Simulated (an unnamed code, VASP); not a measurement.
## Two plane-wave programs on ZnO

```
CELL_PARAMETERS angstrom
5.43840 0.00000 0.00000
0.00000 5.43840 0.00000
0.00000 0.00000 3.20550
ATOMIC_POSITIONS crystal
Zn 0.18228 0.18228 0.50000
Zn 0.81772 0.81772 0.50000
Zn 0.68228 0.31772 0.00000
Zn 0.31772 0.68228 0.00000
O 0.81784 0.18216 0.50000
O 0.18216 0.81784 0.50000
O 0.68216 0.68216 0.00000
O 0.31784 0.31784 0.00000
```

Alike in both runs: functional LDA; k mesh 6 × 6 × 8; occupations gaussian, width 0.02 eV; no spin polarisation.

The unnamed code relaxed the structure, and its values are those at the end. VASP's run is a single point on that final structure, the one shown.

|  | VASP | unnamed code |
| --- | --- | --- |
| version | VASP 6.6.1 | unnamed code |
| potentials or method | VASP PAW LDA potentials, release 64 (Zn, O) | scalar-relativistic, plane waves, PAW |
| plane-wave cutoff (eV) | 600 | 520 |
| valence electrons in the cell | 72 | 72 |

|  | VASP | unnamed code | unnamed code less VASP |
| --- | --- | --- | --- |
| gap on the k mesh at the Fermi level (eV) | 0.79 | 0.78 | -0.016 |
| least direct gap on the mesh (eV) | 0.79 | 0.78 | -0.016 |
| pressure (GPa) | 1.0 | 0.0 | -1.02 |

The unnamed code warns that its potentials were made for another functional, while VASP's fit it. LDA's correlation is that of Perdew and Zunger in VASP and of Perdew and Wang (1992) in the unnamed code.

Time and hardware:

|  | unnamed code | VASP |
| --- | --- | --- |
| wall time | 34 s | not given |
| run on | 4 threads | 1 core |
| processor | Arm Neoverse V1 | virtual AMD Turin |
| launch command | `dft run input.yaml --threads 4 --pin off --max-ram 8192MiB --backend cpu --events-out ev --progress --plain --runs-dir out` | `mpirun -np 1 vasp_std > vasp.out` |

Each time is that of a single run on a host shared with other jobs, which can slow it. The unnamed code's time covers its whole relaxation, of 5 steps. The unnamed code was a development build.
